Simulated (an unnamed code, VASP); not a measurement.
Two plane-wave programs on Al12H

File INCAR:

```
SYSTEM = Al12H
PREC = Accurate
ENCUT = 520
EDIFF = 1E-6
ISMEAR = 0
SIGMA = 0.1
LREAL = .False.
LASPH = .True.
NELM = 60
ALGO = Normal
ISIF = 2
LWAVE = .False.
LCHARG = .False.
LDIPOL = .True.
IDIPOL = 3
DIPOL = 0.5 0.5 0.299
GGA = PS
NBANDS = 30
```

KPOINTS

```
regular mesh
0
Gamma
  5 5 1
  0 0 0
```

File POSCAR:

```
Al12H
1.0
    5.6788540124      0.0000000000      0.0000000000
    0.0000000000      5.6788540124      0.0000000000
    0.0000000000      0.0000000000     21.1413451746
Al H
12 1
Direct
    0.2500000000      0.2500000000      0.1892027195
    0.2500000000      0.7500000000      0.1892027195
    0.7500000000      0.2500000000      0.1892027195
    0.7500000000      0.7500000000      0.1892027195
    0.0000000000      0.0000000000      0.2870821533
    0.0000000000      0.5000000000      0.2870821533
    0.5000000000      0.0000000000      0.2870821533
    0.5000000000      0.5000000000      0.2870821533
    0.2500000000      0.2500000000      0.3850911618
    0.2500000000      0.7500000000      0.3850911618
    0.7500000000      0.2500000000      0.3850911618
    0.7500000000      0.7500000000      0.3850911618
    0.5000000000      0.5000000000      0.4409059640
```

Input for the unnamed code:

```yaml
crystal:
  lattice:
    - [5.6788540124, 0.0, 0.0]
    - [0.0, 5.6788540124, 0.0]
    - [0.0, 0.0, 21.1413451746]
  atoms:
    - { symbol: Al, position: [0.25, 0.25, 0.1892027195] }
    - { symbol: Al, position: [0.25, 0.75, 0.1892027195] }
    - { symbol: Al, position: [0.75, 0.25, 0.1892027195] }
    - { symbol: Al, position: [0.75, 0.75, 0.1892027195] }
    - { symbol: Al, position: [0.0, 0.0, 0.2870821533] }
    - { symbol: Al, position: [0.0, 0.5, 0.2870821533] }
    - { symbol: Al, position: [0.5, 0.0, 0.2870821533] }
    - { symbol: Al, position: [0.5, 0.5, 0.2870821533] }
    - { symbol: Al, position: [0.25, 0.25, 0.3850911618] }
    - { symbol: Al, position: [0.25, 0.75, 0.3850911618] }
    - { symbol: Al, position: [0.75, 0.25, 0.3850911618] }
    - { symbol: Al, position: [0.75, 0.75, 0.3850911618] }
    - { symbol: H, position: [0.5, 0.5, 0.440905964] }
basis:
  ecutwfc: 420
kpoints:
  mp_grid: { grid: [5, 5, 1] }
hamiltonian:
  xc: pbesol
scf:
  occupations: { method: gaussian, width: 0.1 }
output:
  forces: true
  eigenvalues: true
efield:
  axis: 3
  dipole_correction: true
  ramp_width: 0.04
```

Alike in both runs: task single point; functional PBEsol; k mesh 5 × 5 × 1; occupations gaussian, width 0.1 eV; no spin polarisation.

```csv
,VASP,unnamed code
version,VASP 6.6.1,unnamed code
potentials or method,"VASP PAW PBE potentials, release 64 (Al, H)","scalar-relativistic, plane waves, PAW"
plane-wave cutoff (eV),520,420
valence electrons in the cell,37,37
```

|  | VASP | unnamed code | unnamed code less VASP |
| --- | --- | --- | --- |
| gap on the k mesh at the Fermi level (eV) | none | none | - |
| rms of the force components (eV/Å) | 0.140 | 0.140 | -0.0005 |

VASP's potentials were made for PBE, not for PBEsol. Atom by atom the forces differ by 0.001 eV/Å (rms over components). A gap of «none» marks a metal or a gap that the smearing closes. The functional is the same, so the differences come from potentials, cutoffs and numerics.

Cost of the runs:

|  | unnamed code | VASP |
| --- | --- | --- |
| wall time | 10 s | not given |
| run on | 1 thread | 1 core |
| processor | Intel Xeon Platinum 8259CL (Skylake/Cascade Lake) | Intel Xeon Platinum 8559C (Emerald Rapids) |
| launch command | `dft run input.yaml --threads 1 --pin off --max-ram 3072MiB --backend cpu --events-out ev --progress --plain --runs-dir out` | `mpirun -np 1 vasp_std > vasp.out` |

Each time is that of a single run on a host shared with other jobs, which can slow it. A run may also have computed things that aren't shown. The unnamed code was a development build.
